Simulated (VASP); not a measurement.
# CdO: electric field gradients with PBEsol

The system is CdO.

```xyz
2
Lattice="0.0000 2.3791 2.3791 2.3791 0.0000 2.3791 2.3791 2.3791 0.0000" Properties=species:S:1:pos:R:3 pbc="T T T"
Cd    0.0000    0.0000    0.0000
O     2.3791    2.3791    2.3791
```

```json
{"Program": "VASP 6.6.1", "Task": "electric field gradients", "Functional": "PBEsol", "Potentials or basis": "VASP PAW PBE potentials, release 64 (Cd, O)", "Cutoff": "520 eV", "k mesh": "11 × 11 × 11", "Occupations": "fermi-dirac, width 0.02 eV", "Spin": "no spin polarisation", "Dipole correction": "no", "Further INCAR settings": "ALGO = Normal; EDIFF = 1e-08; NBANDS = 16"}
```

| Item | Value |
| --- | --- |
| Pressure | -4.4 GPa |
| Band gap on the k mesh | zero (bands 9 and 10 overlap by 0.58 eV) |
| Largest electric field gradient by atom | under 0.05 V/Å² on every atom |

Levels at points of the mesh, in eV from the Fermi level:
| k point | band 7 | band 8 | band 9 | band 10 | band 11 | band 12 |
| --- | --- | --- | --- | --- | --- | --- |
| (0.00, 0.00, 0.00) | -1.27 | -1.27 | -1.27 | -0.65 | 14.66 | 16.58 |

It took 16 s on 1 thread of AMD EPYC 9R45 96-Core Processor (Zen 5), on a shared host, peak memory 0.14 GiB.

Caveat: the cell stands under tension; semilocal functionals underestimate gaps, and a narrow one can read as zero; the PAW data sets were made with another functional, which shifts forces and pressure a little.
